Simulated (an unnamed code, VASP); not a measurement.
**InP in VASP and in the unnamed code**

INCAR

```
SYSTEM = InP
PREC = Accurate
ENCUT = 600
EDIFF = 1E-6
ISMEAR = 0
SIGMA = 0.1
LREAL = .False.
LASPH = .True.
NELM = 100
ALGO = Normal
ISIF = 3
LWAVE = .False.
LCHARG = .False.
GGA = PE
IBRION = 2
NSW = 90
EDIFFG = -0.04
```

File KPOINTS:

```
Automatic mesh
0
Gamma
  6 6 6
  0 0 0
```

File POSCAR:

```
InP
1.0
    3.5201235900      0.0000000000      0.0000000000
   -1.7600617900      3.0485164500      0.0000000000
    0.0000000000      0.0000000000      3.4354662800
In P
1 1
Direct
    0.0000000000      0.0000000000      0.0000000000
    0.6666666700      0.3333333300      0.5000000000
```

Input for the unnamed code:

```yaml
crystal:
  lattice:
    - [3.52012359, 0.0, 0.0]
    - [-1.76006179, 3.04851645, 0.0]
    - [0.0, 0.0, 3.43546628]
  atoms:
    - { symbol: In, position: [0.0, 0.0, 0.0] }
    - { symbol: P, position: [0.66666667, 0.33333333, 0.5] }
basis:
  ecutwfc: 420
kpoints:
  mp_grid: { grid: [6, 6, 6] }
hamiltonian:
  xc: pbe
scf:
  occupations: { method: gaussian, width: 0.1 }
  lower_state_search: "off"
output:
  forces: true
  stress: true
  eigenvalues: true
relax:
  adjacent_minimum: "off"
  f_tol: 0.04
  max_steps: 70
  cell: { stress_tol: 0.4 }
```

Change from the starting cell: species swapped into the WC type (P-6m2, No. 187).

Alike in both runs: task relaxation of cell and atoms; functional PBE; k mesh 6 × 6 × 6; occupations gaussian, width 0.1 eV; no spin polarisation.

|  | VASP | unnamed code |
| --- | --- | --- |
| version | VASP 6.6.1 | unnamed code |
| potentials or method | VASP PAW PBE potentials, release 64 (In_d, P), cutoff 600 eV | scalar-relativistic, plane waves, PAW |
| valence electrons in the cell | 18 | 18 |

```csv
,VASP,unnamed code,unnamed code less VASP
"gap on the k mesh at the Fermi level, each at its own relaxed structure (eV)",none,none,-
relaxed volume (Å³/atom),21.92,21.91,-0.018
relaxed cell length with the largest relative difference (Å),3.494,3.517,+0.0232
```

A gap of «none» marks a metal or a gap that the smearing closes.

Noted on VASP's run: the volume moved by over 15 %.

Cost of the runs:

- unnamed code: 8.6 s of wall time on 1 thread of an AMD EPYC 7R43 (Zen 3), started by `dft run input.yaml --threads 1 --pin off --max-ram 2560MiB --backend cpu --events-out ev --progress --plain --runs-dir out`.

Each time is that of a single run on a host shared with other jobs, which can slow it. The unnamed code's time covers its whole relaxation, of 6 steps. The unnamed code was a development build.
